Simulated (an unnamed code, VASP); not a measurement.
**EuS in VASP and in the unnamed code**

```
CELL_PARAMETERS angstrom
0.00000 2.97850 2.97850
2.97850 0.00000 2.97850
2.97850 2.97850 0.00000
ATOMIC_POSITIONS crystal
Eu 0.00000 0.00000 0.00000
S 0.50000 0.50000 0.50000
```

Alike in both runs: task single point; functional PBE; k mesh 10 × 10 × 10; occupations fermi-dirac, width 0.1 eV; collinear spin.

```csv
,VASP,unnamed code
version,VASP 6.6.1,unnamed code
potentials or method,"VASP PAW PBE potentials, release 64 (Eu, S), cutoff 600 eV","plane waves, PAW"
valence electrons in the cell,23,23
```

|  | VASP | unnamed code | unnamed code less VASP |
| --- | --- | --- | --- |
| gap on the k mesh at the Fermi level (eV) | none | none | - |
| net moment per atom (μB) | 3.48 | 3.48 | +0.003 |
| size of the moment on the site where the two differ most (μB) | 6.57 | 6.75 | +0.171 |

Site moments also hang on the region over which each program counts them. A gap of «none» marks a metal or a gap that the smearing closes. With one functional, cell and mesh, what is left measures potentials, basis and numerics.

Neither program's run includes spin-orbit coupling.
